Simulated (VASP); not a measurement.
A run of VASP 6.6.1:

Contents of INCAR:

```
SYSTEM = Be
PREC     = Accurate       ! precision mode
ENCUT    = 520            ! plane-wave cutoff, eV
EDIFF    = 1E-7           ! SCF threshold, eV
ISMEAR   = -1             ! smearing method
SIGMA    = 0.06122561905347299 ! smearing width, eV
LREAL    = .FALSE.        ! projectors in reciprocal space
LASPH    = .TRUE.         ! aspherical terms in the spheres
NELM     = 60             ! most SCF steps
ALGO     = Normal         ! electronic algorithm
ISIF     = 2              ! what is computed and relaxed
LWAVE    = .FALSE.        ! write WAVECAR
LCHARG   = .TRUE.         ! write CHGCAR
GGA      = PE             ! functional
LELF     = .TRUE.         ! ELF
LVHAR    = .TRUE.       
NBANDS   = 9              ! bands
```

KPOINTS

```
Automatic mesh
0
G
  19 19 19
  0 0 0
```

File POSCAR:

```
Be
1.0
    0.0000000000      2.4490767033      2.4490767033
    2.4490767033      0.0000000000      2.4490767033
    2.4490767033      2.4490767033      0.0000000000
Be
2
Direct
    0.0000000000      0.0000000000      0.0000000000
    0.2500000000      0.2500000000      0.2500000000
```

Potentials or basis: VASP PAW PBE potentials, release 64 (Be).

The run is started by

```console
$ cat potpaw_PBE.64/Be/POTCAR > POTCAR
$ mpirun -np 1 vasp_std > vasp.out
```

Hardware: 1 thread of Intel Xeon 8481C, with other jobs on the host.

Q: Estimate the wall time of this run.

A: It took 40 s on 1 thread of Intel Xeon 8481C, on a shared host, peak memory 0.18 GiB. Counts: scf iterations 11, k points 220.
